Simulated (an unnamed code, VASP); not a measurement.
One calculation of Ti, two programs

```xyz
6
Lattice="2.2898 -3.9660 0.0000 -4.5795 0.0000 0.0000 0.0000 0.0000 -5.6643" Properties=species:S:1:pos:R:3 pbc="T T T"
Ti    2.2898   -3.9660   -2.8322
Ti    2.2898   -3.9660    0.0000
Ti   -2.2898   -1.3220   -1.4161
Ti   -2.2898   -1.3220   -4.2483
Ti    0.0000   -2.6440   -1.4161
Ti    0.0000   -2.6440   -4.2483
```

Alike in both runs: task relaxation of cell and atoms; functional PBE; k mesh 12 × 12 × 6; occupations gaussian, width 0.1 eV; no spin polarisation.

|  | VASP | unnamed code |
| --- | --- | --- |
| version | VASP 6.6.1 | unnamed code |
| potentials or method | VASP PAW PBE potentials, release 64 (Ti_sv) | scalar-relativistic, plane waves, PAW |
| plane-wave cutoff (eV) | 600 | 420 |
| valence electrons in the cell | 72 | 72 |

The unnamed code gave:

| Property | Result |
| --- | --- |
| gap on the k mesh at the Fermi level, each at its own relaxed structure (eV) | none |
| relaxed volume (Å³/atom) | 17.15 |
| relaxed length of the cell vector where the two differ most in proportion (Å) | 5.664 |

Task: What did VASP give for the same quantities?

Result: gap on the k mesh at the Fermi level, each at its own relaxed structure (eV): none; relaxed volume (Å³/atom): 17.09; relaxed length of the cell vector where the two differ most in proportion (Å): 5.658.

A gap of «none» marks a metal or a gap that the smearing closes.

Time and hardware:

- unnamed code: 49 s of wall time on 1 thread of an Arm Neoverse V2, started by `dft run input.yaml --threads 1 --pin off --max-ram 2560MiB --backend cpu --events-out ev --progress --plain --runs-dir out`.

Each time is that of a single run on a host shared with other jobs, which can slow it. The unnamed code's time covers its whole relaxation, of 2 steps. The unnamed code was a development build.
